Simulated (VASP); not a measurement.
A run of VASP 6.6.1:

File INCAR:

```
ALGO     = Normal         # electronic algorithm
EDIFF    = 1E-6           # SCF threshold, eV
EDIFFG   = -0.002         # ionic threshold
ENCUT    = 520            # plane-wave cutoff, eV
GGA      = PE             # functional
IBRION   = 2              # ionic algorithm
ISIF     = 2              # what is computed and relaxed
ISMEAR   = 1              # smearing method
LASPH    = T              # aspherical terms in the spheres
LCHARG   = F              # write CHGCAR
LREAL    = F              # projectors in reciprocal space
LWAVE    = F              # write WAVECAR
NELM     = 60             # most SCF steps
NSW      = 80             # ionic steps
PREC     = Accurate       # precision mode
SIGMA    = 0.2            # smearing width, eV
```

The input KPOINTS:

```
k-points
0
Gamma
  12 12 12
```

POSCAR

```
Si2Mo
1.0
   -1.6000000000      1.6000000000      3.9305000000
    1.6000000000     -1.6000000000      3.9305000000
    1.6000000000      1.6000000000     -3.9305000000
Si Mo
2 1
Direct
    0.3330000000      0.3330000000      0.0000000000
    0.6670000000      0.6670000000      0.0000000000
    0.0000000000      0.0000000000      0.0000000000
```

Potentials or basis: VASP PAW PBE potentials, release 64 (Si, Mo_sv).

Command:

```bash
$ cat potpaw_PBE.64/Si/POTCAR potpaw_PBE.64/Mo_sv/POTCAR > POTCAR
$ mpirun -np 1 vasp_std > vasp.out
```

Hardware: 1 thread of Intel(R) Xeon(R) 6975P-C (Granite Rapids), on a shared host.

Question: Estimate the wall time of this run.

Answer: Run time: 78 s on 1 thread of Intel(R) Xeon(R) 6975P-C (Granite Rapids) (shared host), peak memory 0.26 GiB. Counts: scf iterations 21, k points 163, ion steps 3.
